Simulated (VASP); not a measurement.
# WS2 (R3m) in VASP: further runs, part 2 of 2

VASP 6.6.1. Earlier steps stand in the parts before.

## Step 4: Relaxation of cell and atoms, PBEsol, target pressure 20 GPa, at which the enthalpy is minimised

Input file INCAR:

```
ALGO     = Normal         # electronic algorithm
EDIFF    = 1E-6           # SCF threshold, eV
EDIFFG   = -0.01          # ionic threshold
ENCUT    = 600            # plane-wave cutoff, eV
GGA      = PS             # functional
IBRION   = 2              # ionic algorithm
ISIF     = 3              # what is computed and relaxed
ISMEAR   = -1             # smearing method
LASPH    = T              # aspherical terms in the spheres
LCHARG   = F              # write CHGCAR
LREAL    = F              # projectors in reciprocal space
LWAVE    = F              # write WAVECAR
NELM     = 80             # most SCF steps
NSW      = 60             # ionic steps
PREC     = Accurate       # precision mode
PSTRESS  = 200.0        
SIGMA    = 0.05           # smearing width, eV
```

Input file KPOINTS:

```
k-points
0
Gamma
  10 10 10
```

Input file POSCAR:

```
WS2
1.0
    1.5790000000      0.9116360751      6.1633333333
   -1.5790000000      0.9116360751      6.1633333333
    0.0000000000     -1.8232721501      6.1633333333
W S
1 2
Direct
    0.0000000000      0.0000000000      0.0000000000
    0.5810000000      0.5810000000      0.5810000000
    0.7503000000      0.7503000000      0.7503000000
```

Launch:

```sh
$ cat potpaw_PBE.64/W_sv/POTCAR potpaw_PBE.64/S/POTCAR > POTCAR
$ mpirun -np 1 vasp_std > vasp.out
```

Run time: 78 min. Hardware: 1 thread of Intel Xeon Platinum 8488C (Sapphire Rapids), shared host; peak memory 0.51 GiB.

It converged, with:

* Free energy: -24.8174 eV
* Relaxed volume: 14.48 Å³/atom
* Relaxed cell: a = 5.714 Å, b = 5.714 Å, c = 5.714 Å, α = 30.82°, β = 30.82°, γ = 30.82°
* Space group after relaxing (to 0.1 Å): R3m (No. 160)
* Energy change on relaxing (the run minimises the enthalpy): +148.9 meV/atom
* Ionic steps: 18
* Pressure after relaxing: 20.0 GPa
* Largest force after relaxing: 0.008 eV/Å
* Band gap on the k mesh: 0.15 eV (least direct gap 1.56 eV)

Forces on the atoms (eV/Å):
```
W    0.000  0.000  0.006
S    0.000  0.000  0.002
S    0.000  0.000 -0.008
```

Step by step:
| step | energy change (eV) | largest force (eV/Å) | pressure (GPa) | volume (Å³) |
| --- | --- | --- | --- | --- |
| 1 | 0.0000 | 0.6016 | -0.47 | 53.23 |
| 2 | 4.4063 | 10.7509 | 122.52 | 37.61 |
| 3 | 0.2214 | 1.9455 | 17.72 | 48.69 |
| 4 | 0.2619 | 2.0931 | 19.54 | 48.34 |
| 5 | 0.3273 | 1.1428 | 19.37 | 46.22 |
| 6 | 0.4035 | 1.1724 | 19.68 | 45.51 |
| 7 | 0.4459 | 0.2935 | 20.29 | 44.05 |
| 8 | 0.5167 | 0.9738 | 21.15 | 43.31 |
| 9 | 0.4961 | 0.3320 | 20.66 | 43.09 |
| 10 | 0.4856 | 0.1499 | 20.66 | 43.14 |
| 11 | 0.4498 | 0.1360 | 19.60 | 43.42 |
| 12 | 0.4509 | 0.1351 | 19.62 | 43.41 |
| 13 | 0.4532 | 0.0815 | 20.55 | 43.39 |
| 14 | 0.4518 | 0.0372 | 20.13 | 43.40 |
| 15 | 0.4458 | 0.0411 | 19.93 | 43.45 |
| 16 | 0.4472 | 0.0219 | 19.96 | 43.44 |
| 17 | 0.4470 | 0.0114 | 19.99 | 43.44 |
| 18 | 0.4468 | 0.0080 | 20.01 | 43.44 |

Final structure:
```yaml
crystal:
  lattice:
    - [1.51851, 0.87671, 5.43822]
    - [-1.51851, 0.87671, 5.43822]
    - [0.00000, -1.75342, 5.43822]
  atoms:
    - { symbol: W, position: [0.99948, 0.99948, 0.99948] }
    - { symbol: S, position: [0.56944, 0.56944, 0.56944] }
    - { symbol: S, position: [0.76239, 0.76239, 0.76239] }
```

Levels at points of the mesh, in eV from the valence-band top:
```tsv
k point	band 11	band 12	band 13	band 14	band 15	band 16
(0.00, 0.00, 0.00)	-2.87	-2.43	-0.80	1.57	1.57	2.34
(0.50, 0.00, 0.00)	-3.17	-2.58	-1.96	2.06	2.31	2.78
(0.50, 0.50, 0.00)	-4.38	-2.95	-2.29	2.16	2.23	3.10
(0.50, 0.50, 0.50)	-2.68	-2.68	0.00	1.56	1.56	2.13
```

Caveat: the cell is relaxed towards a set pressure, so the run minimises the enthalpy, not the energy; the volume moved by over 15 % at a fixed basis, so the end points are rough; the PAW data sets were made with another functional, which shifts forces and pressure a little; spin-orbit coupling is left out, which moves the levels of the heavy elements. A k mesh can miss the band edges.

## Step 5: Single point, PBEsol

This run uses another cell than the first one, of 13.73 Å³/atom.

Input file INCAR:

```
SYSTEM = WS2
ALGO = Normal
EDIFF = 1E-7
ENCUT = 520
GGA = PS
ISIF = 2
ISMEAR = -1
LASPH = .True.
LCHARG = .False.
LREAL = .False.
LWAVE = .False.
NBANDS = 20
NELM = 60
PREC = Accurate
SIGMA = 0.05
```

Input file KPOINTS:

```
k-points
0
Gamma
  10 10 10
  0 0 0
```

Input file POSCAR:

```
WS2
1.0
    1.4967615732      0.8641556972      5.3092089676
   -1.4967615732      0.8641556972      5.3092089676
    0.0000000000     -1.7283113944      5.3092089676
W S
1 2
Direct
   -0.0004322001     -0.0004322001     -0.0004322001
    0.5669597255      0.5669597255      0.5669597255
    0.7647724746      0.7647724746      0.7647724746
```

Launch:

```sh
$ cat potpaw_PBE.64/W_sv/POTCAR potpaw_PBE.64/S/POTCAR > POTCAR
$ mpirun -np 1 vasp_std > vasp.out
```

It took 6.4 min on 1 thread of Intel Xeon 8259CL, shared host; peak memory 0.31 GiB.

It converged, with:

| Item | Value |
| --- | --- |
| Free energy | -24.4665 eV |
| Pressure | 30.4 GPa |
| Largest force | 0.011 eV/Å |
| Band gap on the k mesh | zero (bands 13 and 14 overlap by 0.14 eV) |

Forces on the atoms (eV/Å):
```
W    0.000  0.000 -0.003
S    0.000  0.000 -0.009
S    0.000  0.000  0.011
```

Stress tensor (GPa, compression positive):
```
30.28  0.00  0.00
 0.00 30.28  0.00
 0.00  0.00 30.53
```

Levels at points of the mesh, in eV from the Fermi level:
| k point | band 10 | band 11 | band 12 | band 13 | band 14 | band 15 | band 16 | band 17 |
| --- | --- | --- | --- | --- | --- | --- | --- | --- |
| (0.00, 0.00, 0.00) | -2.94 | -2.94 | -2.71 | -0.51 | 1.45 | 1.45 | 2.42 | 2.42 |
| (0.50, 0.00, 0.00) | -5.33 | -3.26 | -2.73 | -1.89 | 2.01 | 2.47 | 2.53 | 3.63 |
| (0.50, 0.50, 0.00) | -4.79 | -4.58 | -3.19 | -2.40 | 2.16 | 2.30 | 3.26 | 4.83 |
| (0.50, 0.50, 0.50) | -4.30 | -2.69 | -2.69 | 0.13 | 1.40 | 1.40 | 2.19 | 2.19 |

Caveat: the cell stands under pressure; the PAW data sets were made with another functional, which shifts forces and pressure a little; spin-orbit coupling is left out, which moves the levels of the heavy elements.

## Step 6: Overview

| task | cell | cutoff (eV) | gap on the mesh (eV) | pressure (GPa) | largest force (eV/Å) |
| --- | --- | --- | --- | --- | --- |
| relaxation of cell and atoms | relaxed to 5 GPa from a = 6.427 Å, angles 28.4°, 3 atoms, atomic positions A | 600 | 0.70 | 5.1 | 0.01 |
| relaxation of cell and atoms | relaxed to 10 GPa from a = 6.427 Å, angles 28.4°, 3 atoms, atomic positions A | 600 | 0.47 | 10.1 | - |
| relaxation of cell and atoms | relaxed to 20 GPa from a = 6.427 Å, angles 28.4°, 3 atoms, atomic positions A | 600 | 0.15 | 20.0 | 0.01 |
| single point | a = 5.583 Å, angles 31.1°, 3 atoms, atomic positions B | 520 | none | 30.4 | 0.01 |

Alike in all rows: level PBEsol; potentials or basis VASP PAW PBE potentials, release 64 (W_sv, S); no spin polarisation; k mesh 10 × 10 × 10; smearing fermi-dirac 0.05 eV.

Caveats: the PAW data sets were made with another functional, which shifts forces and pressure a little; spin-orbit coupling is left out, which moves the levels of the heavy elements; the cell is relaxed towards a set pressure, so the run minimises the enthalpy, not the energy (at least some runs); the volume moved by over 15 % at a fixed basis, so the end points are rough (at least some runs); the cell stands under pressure (at least some runs).

Absolute energies hang on the potentials; compare differences alone.
